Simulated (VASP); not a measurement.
Write the native input for VASP 6.6.1 that does the following.

```
Task                   : relaxation of the atoms
Functional             : LDA
Potentials or basis    : VASP PAW LDA potentials, release 64 (Si, C)
Cutoff                 : 520 eV
k mesh                 : 10 × 10 × 10
Occupations            : gaussian, width 0.02 eV
Spin                   : no spin polarisation
Dipole correction      : no
Further INCAR settings : ALGO = Normal; EDIFF = 1e-07; IBRION = 2; EDIFFG = -0.002; NSW = 60
```

The structure of SiC lies in POSCAR:

```
SiC
1.0
    0.0030380599      2.1831407370      2.1581094923
    2.1831407370      0.0030380599      2.1581094923
    2.1861787969      2.1861787969      0.0000000000
Si C
1 1
Direct
    0.0006267683      0.0006267683     -0.0006267683
    0.2493732317      0.2493732317      0.2506267683
```

This cell differs from its parent crystal: strained cell.

One way to write it, as run:

INCAR

```
ALGO     = Normal         # electronic algorithm
EDIFF    = 1E-7           # SCF threshold, eV
EDIFFG   = -0.002         # ionic threshold
ENCUT    = 520            # plane-wave cutoff, eV
GGA      = CA             # functional
GGA_COMPAT= False        
IBRION   = 2              # ionic algorithm
ISIF     = 2              # what is computed and relaxed
ISMEAR   = 0              # smearing method
LASPH    = True           # aspherical terms in the spheres
LCHARG   = False          # write CHGCAR
LREAL    = False          # projectors in reciprocal space
LWAVE    = False          # write WAVECAR
NELM     = 120            # most SCF steps
NELMIN   = 4            
NSW      = 60             # ionic steps
PREC     = Accurate       # precision mode
SIGMA    = 0.02           # smearing width, eV
```

KPOINTS

```
k-points
0
Gamma
  10 10 10
```

Potentials or basis: VASP PAW LDA potentials, release 64 (Si, C).

Launch:

```bash
$ cat potpaw_LDA.64/Si/POTCAR potpaw_LDA.64/C/POTCAR > POTCAR
$ mpirun -np 1 vasp_std > vasp.out
```

It gave:

```
Energy gained by relaxing : 0.1 meV/atom
Ionic steps               : 3
Pressure after relaxing   : -2.8 GPa
Band gap on the k mesh    : 1.18 eV (least direct gap 4.49 eV)
```

Caveat: the cell differs from its parent crystal (strained cell).

It took 46 s on 1 thread of Oxide Virtual Turin-like Processor, with other jobs on the host, peak memory 0.11 GiB.
